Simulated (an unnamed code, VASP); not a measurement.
## Mo2Au in VASP and in the unnamed code

```
Mo Au
1.0
     0.00000    3.44216    0.00000
     3.44216    0.00000    0.00000
     1.72108    1.72108   -4.41596
Mo Au
2 1
Cartesian
  1.7211 1.7211 -1.4749
  3.4422 3.4422 -2.9410
  0.0000 0.0000 0.0000
```

Alike in both runs: task single point; functional r2SCAN; k mesh 8 × 8 × 8; occupations gaussian, width 0.0141 eV; no spin polarisation.

```csv
,VASP,unnamed code
version,VASP 6.6.1,unnamed code
potentials or method,"VASP PAW PBE potentials, release 64 (Mo_sv, Au)",PAW plane waves
plane-wave cutoff (eV),550,500
valence electrons in the cell,39,47
```

VASP gave:

```
pressure (GPa)                                                : -13.5
traceless stress, the component that is largest in VASP (GPa) : -1.20
rms of the force components (eV/Å)                            : 0.745
```

Question: Estimate the unnamed code's values.

Answer: Pressure (GPa): -14.0; traceless stress, the component that is largest in VASP (GPa): -1.24; rms of the force components (eV/Å): 0.745.

VASP's potentials were made for PBE, not for r2SCAN. Atom by atom the forces differ by 0.000 eV/Å (rms over components). VASP's potentials hold 39 valence electrons a cell and the unnamed code's 47, so a difference there can come from the potentials and not from the codes.

Spin-orbit coupling is off throughout.
